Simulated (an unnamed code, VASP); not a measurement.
# Sn5H in VASP and in the unnamed code

INCAR

```
SYSTEM = Sn5H
PREC = Accurate
ENCUT = 600
EDIFF = 1E-6
ISMEAR = 0
SIGMA = 0.1
LREAL = .FALSE.
LASPH = .TRUE.
NELM = 60
ALGO = Fast
ISIF = 3
LWAVE = .FALSE.
LCHARG = .FALSE.
GGA = PE
IBRION = 2
NSW = 90
EDIFFG = -0.04
```

File KPOINTS:

```
regular mesh
0
G
  4 4 4
  0 0 0
```

File POSCAR:

```
Sn5H
1.0
    0.0000000000      4.2364301100      4.2364301100
    4.2364301100      0.0000000000      4.2364301100
    4.2364301100      4.2364301100      0.0000000000
Sn H
5 1
Direct
    0.3719714300      0.8760095200      0.8760095200
    0.8760095200      0.8760095200      0.8760095200
    0.2500000000      0.2500000000      0.2500000000
    0.8760095200      0.8760095200      0.3719714300
    0.8760095200      0.3719714300      0.8760095200
    0.5000000000      0.5000000000      0.5000000000
```

Input for the unnamed code:

```yaml
crystal:
  lattice:
    - [0.0, 4.23643011, 4.23643011]
    - [4.23643011, 0.0, 4.23643011]
    - [4.23643011, 4.23643011, 0.0]
  atoms:
    - { symbol: Sn, position: [0.37197143, 0.87600952, 0.87600952] }
    - { symbol: Sn, position: [0.87600952, 0.87600952, 0.87600952] }
    - { symbol: Sn, position: [0.25, 0.25, 0.25] }
    - { symbol: Sn, position: [0.87600952, 0.87600952, 0.37197143] }
    - { symbol: Sn, position: [0.87600952, 0.37197143, 0.87600952] }
    - { symbol: H, position: [0.5, 0.5, 0.5] }
basis:
  ecutwfc: 420
kpoints:
  mp_grid: { grid: [4, 4, 4] }
hamiltonian:
  xc: pbe
scf:
  occupations: { method: gaussian, width: 0.1 }
  lower_state_search: "off"
output:
  forces: true
  stress: true
  eigenvalues: true
relax:
  adjacent_minimum: "off"
  f_tol: 0.04
  max_steps: 70
  cell: { stress_tol: 0.4 }
```

Change from the starting cell: species swapped into the HfNi5 type (F-43m, No. 216).

Alike in both runs: task relaxation of cell and atoms; functional PBE; k mesh 4 × 4 × 4; occupations gaussian, width 0.1 eV; no spin polarisation.

|  | VASP | unnamed code |
| --- | --- | --- |
| version | VASP 6.6.1 | unnamed code |
| potentials or method | VASP PAW PBE potentials, release 64 (Sn_d, H) | scalar-relativistic, plane waves, PAW |
| plane-wave cutoff (eV) | 600 | 420 |
| valence electrons in the cell | 71 | 71 |

The unnamed code gave:

| Item | Value |
| --- | --- |
| gap on the k mesh at the Fermi level, each at its own relaxed structure (eV) | none |
| relaxed volume (Å³/atom) | 28.08 |
| relaxed length of the cell vector where the two differ most in proportion (Å) | 6.200 |

**Question.** What did VASP give for the same quantities?

**Answer.** gap on the k mesh at the Fermi level, each at its own relaxed structure (eV): none; relaxed volume (Å³/atom): 27.78; relaxed length of the cell vector where the two differ most in proportion (Å): 6.178.

A gap of «none» marks a metal or a gap that the smearing closes.

Cost of the runs:

- unnamed code: 41 s of wall time on 1 thread of an AMD EPYC (Zen 3), started by `dft run input.yaml --threads 1 --pin off --max-ram 2560MiB --backend cpu --events-out ev --progress --plain --runs-dir out`.

Each time is that of a single run on a shared host, so it is rough. The unnamed code's time covers its whole relaxation, of 4 steps. The unnamed code was a development build.
